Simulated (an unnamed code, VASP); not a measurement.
TiC in VASP and in the unnamed code

File POSCAR:

```
TiC
1.0
    0.0000000000      2.1964600000      2.2289200000
    2.1964600000      0.0000000000      2.2289200000
    2.1964600000      2.1964600000      0.0000000000
Ti C
1 1
Direct
    0.0000000000      0.0000000000      0.0000000000
    0.5000000000      0.5000000000      0.5000000000
```

File INCAR.step1:

```
  ALGO = Normal
  EDIFF = 1E-4
  ENCUT = 520
  GGA = PE
  ISMEAR = 0
  LASPH = True
  LCHARG = False
  LREAL = False
  LWAVE = True
  NBANDS = 15
  NELM = 100
  PREC = Accurate
  SIGMA = 0.15
```

Contents of INCAR.step2:

```
  ALGO = Normal
  EDIFF = 1E-6
  ENCUT = 520
  ISIF = 2
  ISMEAR = 0
  ISTART = 1
  LASPH = True
  LCHARG = False
  LMIXTAU = True
  LREAL = False
  LWAVE = False
  METAGGA = R2SCAN
  NBANDS = 15
  NELM = 100
  PREC = Accurate
  SIGMA = 0.15
```

KPOINTS

```
k-points
0
Gamma
  18 18 18
```

Input for the unnamed code:

```yaml
crystal:
  lattice:
    - [0.0, 2.19646, 2.22892]
    - [2.19646, 0.0, 2.22892]
    - [2.19646, 2.19646, 0.0]
  atoms:
    - { symbol: Ti, position: [0.0, 0.0, 0.0] }
    - { symbol: C, position: [0.5, 0.5, 0.5] }
basis:
  ecutwfc: 500
kpoints:
  mp_grid: { grid: [18, 18, 18] }
hamiltonian:
  xc: r2scan
scf:
  occupations: { method: gaussian, width: 0.15 }
output:
  forces: true
  stress: true
  eigenvalues: true
```

Change from the starting cell: strain +0.015 along x and y, +0.030 along z, atoms carried along.

Alike in both runs: task single point; functional r2SCAN; k mesh 18 × 18 × 18; occupations gaussian, width 0.15 eV; no spin polarisation.

```csv
,VASP,unnamed code
version,VASP 6.6.1,unnamed code
potentials or method,"VASP PAW PBE potentials, release 64 (Ti_sv, C)","scalar-relativistic, plane waves, PAW"
plane-wave cutoff (eV),520,500
valence electrons in the cell,16,16
```

```tsv
	VASP	unnamed code	unnamed code less VASP
gap on the k mesh at the Fermi level (eV)	none	none	-
pressure (GPa)	-12.9	-13.8	-0.83
traceless stress, the component that is largest in VASP (GPa)	-2.89	-2.84	+0.057
```

VASP's potentials were made for PBE, not for r2SCAN. A gap of «none» marks a metal or a gap that the smearing closes.

How long it took:

- unnamed code: 13 s of wall time on 1 thread of an Intel Xeon at 2.7 GHz, started by `dft run input.yaml --threads 1 --pin off --max-ram 2560MiB --backend cpu --events-out ev --progress --plain --runs-dir out`.

Each time is that of a single run on a shared host, so it is rough. A time includes anything else that the run computed. The unnamed code was a development build.
